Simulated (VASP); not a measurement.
# HgTe in VASP: notebook

Runs on HgTe. Level: r2SCAN. Tasks: single point.

Program: VASP 6.6.1. These are calculated values, not measurements. Logs are shortened: lines on timing, memory, paths and dates and some standing lists are left out, and cuts for length are marked.

### 1 The cell of the first run

The cell holds layers a few Å apart, 4 atoms: a = 4.580 Å, b = 4.580 Å, c = 7.798 Å, α = 90.00°, β = 90.00°, γ = 98.40°.

### 2 Single point, r2SCAN

The input, POSCAR:

```
HgTe
1.0
    2.9925200000     -3.4669300000      0.0000000000
    2.9925200000      3.4669300000      0.0000000000
    0.0000000000      0.0000000000      7.7981600000
Hg Te
2 2
Direct
    0.3430500000      0.6569500000      0.5576469321
    0.6569500000      0.3430500000      0.1858823107
    0.7848100000      0.2151900000      0.5576469321
    0.2151900000      0.7848100000      0.1858823107
```

The input, INCAR.step1:

```
PREC = Accurate
ENCUT = 440
ISMEAR = 1
SIGMA = 0.05
LREAL = F
LASPH = T
NELM = 120
NBANDS = 26
GGA = PE
ALGO = Normal
EDIFF = 1E-5
LWAVE = T
LCHARG = F
GGA_COMPAT = F
NELMDL = -8
```

The input, INCAR.step2:

```
PREC = Accurate
ENCUT = 440
EDIFF = 1E-6
ISMEAR = 1
SIGMA = 0.05
LREAL = F
LASPH = T
NELM = 120
ALGO = Normal
ISIF = 2
LWAVE = F
LCHARG = T
METAGGA = R2SCAN
LMIXTAU = T
LELF = T
LVHAR = T
NBANDS = 26
ISTART = 1
GGA_COMPAT = F
```

The input, KPOINTS:

```
regular mesh
0
Gamma
  3 3 3
```

Potentials or basis: VASP PAW PBE potentials, release 64 (Hg, Te).

Run with:

```console
cat potpaw_PBE.64/Hg/POTCAR potpaw_PBE.64/Te/POTCAR > POTCAR
cp INCAR.step1 INCAR
mpirun -np 1 vasp_std > vasp.out
cp INCAR.step2 INCAR
mpirun -np 1 vasp_std > vasp.out
```

OUTCAR:

```text
PREC = Accurate
   ENCUT = 440
   EDIFF = 1E-6
   ISMEAR = 1
   LREAL = F
   LASPH = T
   NELM = 120
   ISIF = 2
   METAGGA = R2SCAN
   ISTART = 1

 ion  position               nearest neighbor table
   1  0.343  0.657  0.558-   3 3.02   3 3.02   4 3.03   3 3.06   2 3.63
   2  0.657  0.343  0.186-   4 3.02   4 3.02   3 3.03   4 3.06   1 3.63
   3  0.785  0.215  0.558-   1 3.02   1 3.02   2 3.03   1 3.06
   4  0.215  0.785  0.186-   2 3.02   2 3.02   1 3.03   2 3.06

  LATTYP: Found a base centered orthorhombic cell.
 ALAT       =     5.9850400000
 B/A-ratio  =     1.1585319396
 C/A-ratio  =     1.3029420021

  Lattice vectors:

 A1 = (   2.9925200000,  -3.4669300000,   0.0000000000)
 A2 = (   2.9925200000,   3.4669300000,   0.0000000000)
 A3 = (   0.0000000000,   0.0000000000,   7.7981600000)

Analysis of symmetry for initial positions (statically):
=====================================================================
 Subroutine PRICEL returns:
 Original cell was already a primitive cell.

 Routine SETGRP: Setting up the symmetry group for a
 base centered orthorhombic supercell.

 Subroutine GETGRP returns: Found  4 space group operations
 (whereof  2 operations were pure point group operations)
 out of a pool of  8 trial point group operations.

The static configuration has the point symmetry C_1h.
 The point group associated with its full space group is C_2h.

Analysis of symmetry for dynamics (positions and initial velocities):
=====================================================================
 Subroutine PRICEL returns:
 Original cell was already a primitive cell.

 Routine SETGRP: Setting up the symmetry group for a
 base centered orthorhombic supercell.

 Subroutine GETGRP returns: Found  4 space group operations
 (whereof  2 operations were pure point group operations)
 out of a pool of  8 trial point group operations.

The dynamic configuration has the point symmetry C_1h.
 The point group associated with its full space group is C_2h.

 Subroutine INISYM returns: Found  4 space group operations
 (whereof  2 operations are pure point group operations),
 and found     1 'primitive' translations

----------------------------------------------------------------------------------------

                                     Primitive cell

  volume of cell :     161.8096

  direct lattice vectors                    reciprocal lattice vectors
     2.992520000 -3.466930000  0.000000000     0.167083261 -0.144219814  0.000000000
     2.992520000  3.466930000  0.000000000     0.167083261  0.144219814  0.000000000
     0.000000000  0.000000000  7.798160000     0.000000000  0.000000000  0.128235379

  length of vectors
     4.579823094  4.579823094  7.798160000     0.220717400  0.220717400  0.128235379

  position of ions in fractional coordinates (direct lattice)
     0.343050000  0.656950000  0.557646932
     0.656950000  0.343050000  0.185882311
     0.784810000  0.215190000  0.557646932
     0.215190000  0.784810000  0.185882311

  ion indices of the primitive-cell ions
   primitive index   ion index
                 1           1
                 2           2
                 3           3
                 4           4

----------------------------------------------------------------------------------------

 KPOINTS: regular mesh

Automatic generation of k-mesh.
 Grid dimensions read from file:
 generate k-points for:    3    3    3

 Generating k-lattice:

  Cartesian coordinates                     Fractional coordinates (reciprocal lattice)
     0.055694420 -0.048073271  0.000000000     0.333333333  0.000000000  0.000000000
     0.055694420  0.048073271  0.000000000     0.000000000  0.333333333  0.000000000
     0.000000000  0.000000000  0.042745126     0.000000000  0.000000000  0.333333333

  Length of vectors
     0.073572467  0.073572467  0.042745126

  Shift w.r.t. Gamma in fractional coordinates (k-lattice)
     0.000000000  0.000000000  0.000000000

 Subroutine IBZKPT returns following result:
 ===========================================

 Found     10 irreducible k-points:

 Following reciprocal coordinates:
            Coordinates               Weight
  0.000000  0.000000  0.000000      1.000000
  0.333333 -0.000000  0.000000      4.000000
  0.333333  0.333333  0.000000      2.000000
 -0.333333  0.333333  0.000000      2.000000
  0.000000  0.000000  0.333333      2.000000
  0.333333 -0.000000  0.333333      4.000000
 -0.333333  0.000000  0.333333      4.000000
  0.333333  0.333333  0.333333      4.000000
 -0.333333  0.333333  0.333333      2.000000
  0.333333 -0.333333  0.333333      2.000000
   k-points           NKPTS =     10   k-points in BZ     NKDIM =     10   number of bands    NBANDS=     26
   number of dos      NEDOS =    301   number of ions     NIONS =      4
   total plane-waves  NPLWV =  55296
   dimension x,y,z NGX =    32 NGY =   32 NGZ =   54
   dimension x,y,z NGXF=    64 NGYF=   64 NGZF=  108
   ions per type =               2   2
   NGX,Y,Z   is equivalent  to a cutoff of  11.62, 11.62, 11.51 a.u.
   NGXF,Y,Z  is equivalent  to a cutoff of  23.23, 23.23, 23.02 a.u.
 SYSTEM =  unknown system
   PREC   = accura    normal or accurate (medium, high low for compatibility)
   ISTART =      1    job   : 0-new  1-cont  2-samecut
   ICHARG =      0    charge: 1-file 2-atom 10-const
   ISPIN  =      1    spin polarized calculation?
   LNONCOLLINEAR =      F non collinear calculations
   LSORBIT =      F    spin-orbit coupling
   LASPH  =      T    aspherical Exc in radial PAW
   ENCUT  =  440.0 eV  32.34 Ry    5.69 a.u.   7.83  7.83 13.34*2*pi/ulx,y,z
   NELM   =    120;   NELMIN=  2; NELMDL=  0     # of ELM steps
   EDIFF  = 0.1E-05   stopping-criterion for ELM
   LREAL  =      F    real-space projection
   EDIFFG = 0.1E-04   stopping-criterion for IOM
   NSW    =      0    number of steps for IOM
   IBRION =     -1    ionic relax: 0-MD 1-quasi-New 2-CG
   NFREE  =      0    steps in history (QN), initial steepest desc. (CG)
   ISIF   =      2    stress and relaxation
   ISYM   =      2    0-nonsym 1-usesym 2-fastsym
   POTIM  = 0.5000    time-step for ionic-motion
   TEBEG  =    0.0;   TEEND  =   0.0 temperature during run
   PSTRESS=    0.0 pullay stress
   NELECT =      36.0000    total number of electrons
   NUPDOWN=      -1.0000    fix difference up-down
   EMIN   =  10.00;   EMAX   =-10.00  energy-range for DOS
   EFERMI =   0.00;   METHOD = LEGACY
   ISMEAR =     1;   SIGMA  =   0.05  broadening in eV -4-tet -1-fermi 0-gaus
   EFERMI_NEDOS =   21; number of points for ismear=-14 and -15
   IALGO  =     38    algorithm
   IMIX   =      4    mixing-type and parameters
     AMIX     =   0.40;   BMIX     =  1.00
     AMIX_MAG =   1.60;   BMIX_MAG =  1.00
  volume/ion in A,a.u.               =      40.45       272.99
  Fermi-wavevector in a.u.,A,eV,Ry     =   0.991991  1.874590 13.388751  0.984045
  Thomas-Fermi vector in A             =   2.123771
   LORBIT       =      0    0 simple, 1 ext, 2 COOP (PROOUT), +10 PAW based schemes
   METAGGA = R2SCAN    functional components
   LHFCALC =     F    Hartree Fock is set to
   AEXX    =    0.0000 exact exchange contribution
   IVDW    =     0    specifies the selected vdW correction
   LEPSILON=     F    determine dielectric tensor
   LRPA    =     F    only Hartree local field effects (RPA)
 non-spin polarized calculation
 Methfessel and Paxton  Order N= 1 SIGMA  =   0.05
  energy-cutoff  :      440.00
  volume of cell :      161.81
 maximum number of plane-waves:      3403
   NGX = 15   NGY = 15   NGZ = 27

 number of electron      36.0000009 magnetization

 Free energy of the ion-electron system (eV)
  ---------------------------------------------------
  ext. energy  EPLUGINS =         0.00000000
  ---------------------------------------------------
  free energy    TOTEN  =      -148.71052445 eV

  energy without entropy =     -148.70993958  energy(sigma->0) =     -148.71032949

 E-fermi :   1.1058     XC(G=0):  -8.4158

 val. band max:        1.0891138084   @ k =   0.3333  -0.0000   0.0000
 cond. band min:       1.1463448368   @ k =  -0.3333   0.0000   0.3333
 fundamental gap:      0.0572310284
 Fermi energy:         1.1057556219

 k-point     1 :       0.0000    0.0000    0.0000
  band No.  band energies     occupation
      1     -10.2584      2.00000
      2      -9.6102      2.00000
      3      -5.5353      2.00000
      4      -5.4674      2.00000
      5      -5.4561      2.00000
      6      -5.4523      2.00000
[... 18 lines left out ...]
     25       8.2225      0.00000
     26       8.3915      0.00000

 k-point     2 :       0.3333   -0.0000    0.0000
  band No.  band energies     occupation
      1      -9.8312      2.00000
      2      -9.4493      2.00000
      3      -5.7236      2.00000
      4      -5.6640      2.00000
      5      -5.4596      2.00000
      6      -5.3710      2.00000
[... 18 lines left out ...]
     25       7.7853      0.00000
     26       8.0727      0.00000

 k-point     3 :       0.3333    0.3333    0.0000
  band No.  band energies     occupation
      1      -9.5422      2.00000
      2      -9.4859      2.00000
      3      -5.6126      2.00000
      4      -5.6050      2.00000
      5      -5.4036      2.00000
      6      -5.3741      2.00000
[... 18 lines left out ...]
     25       8.0996      0.00000
     26       8.5889      0.00000

 k-point     4 :      -0.3333    0.3333    0.0000
  band No.  band energies     occupation
      1      -9.7957      2.00000
      2      -9.4881      2.00000
      3      -5.5223      2.00000
      4      -5.4183      2.00000
      5      -5.4005      2.00000
      6      -5.3178      2.00000
[... 18 lines left out ...]
     25       8.2816      0.00000
     26       9.1462      0.00000
[... 90 lines left out ...]
      1      -9.5378      2.00000
      2      -9.4847      2.00000
      3      -5.6154      2.00000
      4      -5.6055      2.00000
      5      -5.4083      2.00000
      6      -5.3725      2.00000
[... 18 lines left out ...]
     25       8.1216      0.00000
     26       8.3927      0.00000

 k-point     9 :      -0.3333    0.3333    0.3333
  band No.  band energies     occupation
      1      -9.7870      2.00000
      2      -9.4932      2.00000
      3      -5.5285      2.00000
      4      -5.4164      2.00000
      5      -5.4044      2.00000
      6      -5.3197      2.00000
[... 18 lines left out ...]
     25       7.9595      0.00000
     26       8.5619      0.00000

 k-point    10 :       0.3333   -0.3333    0.3333
  band No.  band energies     occupation
      1      -9.7866      2.00000
      2      -9.4931      2.00000
      3      -5.5265      2.00000
      4      -5.4164      2.00000
      5      -5.4056      2.00000
      6      -5.3166      2.00000
[... 18 lines left out ...]
     25       7.9317      0.00000
     26       8.8784      0.00000

------------------------ aborting loop because EDIFF is reached ----------------------------------------

  FORCE on cell =-STRESS in cart. coord.  units (eV):
  Direction    XX          YY          ZZ          XY          YZ          ZX
  --------------------------------------------------------------------------------------
  -------------------------------------------------------------------------------------
  Total       -4.1841032     -1.2843414     -1.5550622      0.0000000      0.1945031      0.0000000
  in kB      -41.4294056    -12.7170618    -15.3976366      0.0000000      1.9258963      0.0000000
  external PRESSURE =     -23.1813680 kB  Pullay stress =       0.0000000 kB

 VOLUME and BASIS-vectors are now :
 -----------------------------------------------------------------------------
  energy-cutoff  :      440.00
  volume of cell :      161.81
      direct lattice vectors                 reciprocal lattice vectors
     2.992520000 -3.466930000  0.000000000     0.167083261 -0.144219814  0.000000000
     2.992520000  3.466930000  0.000000000     0.167083261  0.144219814  0.000000000
     0.000000000  0.000000000  7.798160000     0.000000000  0.000000000  0.128235379

 POSITION                                       TOTAL-FORCE (eV/Angst)
 -----------------------------------------------------------------------------------
      2.99252      1.08827      4.34862         0.000000     -0.213908     -0.248714
      2.99252     -1.08827      1.44954         0.000000      0.213908      0.248714
      2.99252     -1.97483      4.34862         0.000000      0.280575      0.121121
      2.99252      1.97483      1.44954         0.000000     -0.280575     -0.121121
 -----------------------------------------------------------------------------------
    total drift:                               -0.000000     -0.000002      0.000049

  FREE ENERGIE OF THE ION-ELECTRON SYSTEM (eV)
  ---------------------------------------------------
  free  energy   TOTEN  =      -148.7105244489 eV

  energy  without entropy=     -148.7099395753  energy(sigma->0) =     -148.71032949
```

Run time: 1.8 min. Hardware: 1 thread of Intel Xeon 8481C, shared host; peak memory 0.25 GiB.

Results:

| Quantity | Value |
| --- | --- |
| Free energy | -148.7105 eV |
| Largest force | 0.328 eV/Å |
| Band gap on the k mesh | zero (bands 18 and 19 overlap by 0.25 eV) |

Forces on the atoms (eV/Å):
```
Hg   0.000 -0.214 -0.249
Hg   0.000  0.214  0.249
Te   0.000  0.281  0.121
Te   0.000 -0.281 -0.121
```

Levels at points of the mesh, in eV from the Fermi level:
| k point | band 16 | band 17 | band 18 | band 19 | band 20 | band 21 |
| --- | --- | --- | --- | --- | --- | --- |
| (0.00, 0.00, 0.00) | -1.62 | -1.01 | -0.27 | -0.21 | 0.87 | 5.39 |

Caveat: the k points lie up to 0.46 Å⁻¹ apart; the PAW data sets were made with another functional, which shifts forces and pressure a little; spin-orbit coupling is left out, which moves the levels of the heavy elements.

### 3 Single point, r2SCAN

This run uses another cell than the first one.

The input, POSCAR:

```
HgTe
1.0
    2.9925200000     -3.4669300000      0.0000000000
    2.9925200000      3.4669300000      0.0000000000
    0.0000000000      0.0000000000     10.7981600000
Hg Te
2 2
Direct
    0.3430500000      0.6569500000      0.4027186113
    0.6569500000      0.3430500000      0.1342395371
    0.7848100000      0.2151900000      0.4027186113
    0.2151900000      0.7848100000      0.1342395371
```

The input, INCAR.step1:

```
SYSTEM = HgTe
  PREC = Accurate
  ENCUT = 440
  ISMEAR = 1
  SIGMA = 0.05
  LREAL = .False.
  LASPH = .True.
  NELM = 120
  NBANDS = 26
  GGA = PE
  ALGO = Normal
  EDIFF = 1E-5
  LWAVE = .True.
  LCHARG = .False.
  GGA_COMPAT = .False.
  NELMDL = -8
```

The input, INCAR.step2:

```
SYSTEM = HgTe
  PREC = Accurate
  ENCUT = 440
  EDIFF = 1E-6
  ISMEAR = 1
  SIGMA = 0.05
  LREAL = .False.
  LASPH = .True.
  NELM = 120
  ALGO = Normal
  ISIF = 2
  LWAVE = .False.
  LCHARG = .True.
  METAGGA = R2SCAN
  LMIXTAU = .True.
  LELF = .True.
  LVHAR = .True.
  NBANDS = 26
  ISTART = 1
  GGA_COMPAT = .False.
```

The input, KPOINTS:

```
regular mesh
0
Gamma
  3 3 3
  0 0 0
```

Potentials or basis: VASP PAW PBE potentials, release 64 (Hg, Te).

Run with:

```console
cat potpaw_PBE.64/Hg/POTCAR potpaw_PBE.64/Te/POTCAR > POTCAR
cp INCAR.step1 INCAR
mpirun -np 1 vasp_std > vasp.out
cp INCAR.step2 INCAR
mpirun -np 1 vasp_std > vasp.out
```

Wall time 3.2 min (1 thread of Intel Xeon (Emerald Rapids), shared host); peak memory 0.31 GiB.

It converged, with:

| Item | Value |
| --- | --- |
| Free energy | -148.6162 eV |
| Largest force | 0.508 eV/Å |
| Band gap on the k mesh | zero (bands 18 and 19 overlap by 0.19 eV) |

Forces on the atoms (eV/Å):
```
Hg   0.000 -0.323 -0.391
Hg   0.000  0.323  0.391
Te   0.000  0.430  0.095
Te   0.000 -0.430 -0.095
```

Levels at points of the mesh, in eV from the Fermi level:
```csv
k point,band 16,band 17,band 18,band 19,band 20,band 21
"(0.00, 0.00, 0.00)",-1.52,-1.04,-0.26,-0.20,0.85,4.68
```

Caveat: the k points lie up to 0.46 Å⁻¹ apart; there is no dipole correction, which matters where the two faces differ; the PAW data sets were made with another functional, which shifts forces and pressure a little; spin-orbit coupling is left out, which moves the levels of the heavy elements.

The gap in the log of VASP goes by the Fermi energy; the results here count the filled bands.